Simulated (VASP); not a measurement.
A run of VASP 6.6.1 is set up as follows.

File POSCAR:

```
GaP
1.0
    0.0363386573      2.7617379519      2.7617379519
    2.7617379519      0.0363386573      2.7617379519
    2.7617379519      2.7617379519      0.0363386573
Ga P
1 1
Direct
    0.0007838506      0.0007838506      0.0007838506
    0.2492161494      0.2492161494      0.2492161494
```

Contents of INCAR.step1:

```
  PREC = Accurate
  ENCUT = 500
  EDIFF = 1E-8
  ISMEAR = 0
  SIGMA = 0.01
  LREAL = False
  LASPH = True
  NELM = 60
  ALGO = Normal
  LWAVE = True
  LCHARG = False
  GGA = PE
```

INCAR.step2

```
  PREC = Accurate
  ENCUT = 500
  EDIFF = 1E-8
  ISMEAR = 0
  SIGMA = 0.01
  LREAL = False
  LASPH = True
  NELM = 1
  ALGO = Exact
  LWAVE = True
  LCHARG = False
  GGA = PE
  NBANDS = 181
  LOPTICS = True
  ISTART = 1
```

INCAR.step3

```
  PREC = Accurate
  ENCUT = 500
  EDIFF = 1E-8
  ISMEAR = 0
  SIGMA = 0.01
  LREAL = False
  LASPH = True
  ALGO = EVGW0
  LWAVE = False
  LCHARG = False
  GGA = PE
  NELMGW = 1
  NBANDS = 181
  ENCUTGW = 150.0
  NOMEGA = 96
  PRECFOCK = Fast
  ISTART = 1
  NBANDSGW = 17
  OMEGAMAX = 20
```

KPOINTS

```
regular mesh
0
Gamma
  4 4 4
```

Potentials or basis: VASP PAW PBE potentials, release 64 (Ga_d_GW, P_GW).

Run with:

```bash
$ cat potpaw_PBE.64/Ga_d_GW/POTCAR potpaw_PBE.64/P_GW/POTCAR > POTCAR
$ cp INCAR.step1 INCAR
$ mpirun -np 1 vasp_std > vasp.out
$ cp INCAR.step2 INCAR
$ mpirun -np 1 vasp_std > vasp.out
$ cp INCAR.step3 INCAR
$ mpirun -np 1 vasp_std > vasp.out
```

Question: Predict the quasiparticle gap.

Answer: 2.08 eV.

Question: Estimate the least direct quasiparticle gap.

Answer: 2.45 eV.

Question: What does it give for the least direct gap of the starting levels on the mesh?

Answer: 1.58 eV.

Question: What does it give for the band gap of the starting levels on the mesh?

Answer: 1.48 eV.

Caveat: the k points lie up to 0.50 Å⁻¹ apart; bands, screening cutoff and mesh are small and nothing is extrapolated, so the quasiparticle values aren't converged.

Run time: the VASP run behind this (2 atoms in its input) took 4.5 min on one MPI rank of Intel Xeon Platinum 8488C (Sapphire Rapids). The host was shared, so the time is rough.
